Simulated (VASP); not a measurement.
**AlBP2: single point with PBE**

Crystal: AlBP2.

```
B Al P
1.0
     1.73477    1.00157    5.84954
    -1.73477    1.00157    5.84954
     0.00000   -2.00314    5.84954
B Al P
1 1 2
Cartesian
  1.7348 1.0016 5.8134
  0.0000 0.0000 8.7519
  0.0000 0.0000 6.4218
  0.0000 0.0000 15.5725
```

This cell differs from its parent crystal: volume changed by -5%.

- Program: VASP 6.6.1
- Task: single point
- Functional: PBE
- Potentials or basis: VASP PAW PBE potentials, release 64 (B, Al, P)
- Cutoff: 500 eV
- k mesh: 4 × 4 × 4
- Occupations: gaussian, width 0.01 eV
- Spin: no spin polarisation

```yaml
Pressure: 8.0 GPa
Largest_force: 0.302 eV/Å
Band_gap_on_the_k_mesh: 0.62 eV, indirect (least direct gap 1.73 eV)
```

Forces in eV/Å, atoms in the order of the input:
```
B    0.000  0.000  0.277
Al   0.000  0.000 -0.302
P    0.000  0.000 -0.250
P    0.000  0.000  0.275
```

Stress tensor (GPa, compression positive):
```
8.11 0.00 0.00
0.00 8.11 0.00
0.00 0.00 7.85
```

Levels at points of the mesh, in eV from the valence-band top:
| k point | band 4 | band 5 | band 6 | band 7 | band 8 | band 9 | band 10 | band 11 | band 12 | band 13 |
| --- | --- | --- | --- | --- | --- | --- | --- | --- | --- | --- |
| (0.00, 0.00, 0.00) | -2.21 | -2.21 | -0.90 | 0.00 | 0.00 | 1.73 | 2.51 | 2.82 | 2.82 | 4.93 |
| (0.50, 0.00, 0.00) | -6.15 | -4.88 | -4.11 | -3.81 | -1.83 | 1.40 | 2.42 | 3.87 | 5.34 | 5.93 |
| (0.50, 0.50, 0.00) | -7.07 | -3.99 | -3.98 | -2.03 | -1.32 | 0.62 | 0.87 | 2.77 | 3.78 | 3.95 |
| (0.50, 0.50, 0.50) | -4.24 | -2.16 | -2.16 | -0.28 | -0.28 | 1.85 | 3.26 | 3.31 | 3.31 | 5.51 |

It took 37 s on 1 thread of Intel(R) Xeon(R) Platinum 8488C (Sapphire Rapids), on a shared host, peak memory 0.3 GiB.

Caveat: the k points lie up to 0.53 Å⁻¹ apart. A k mesh can miss the band edges.
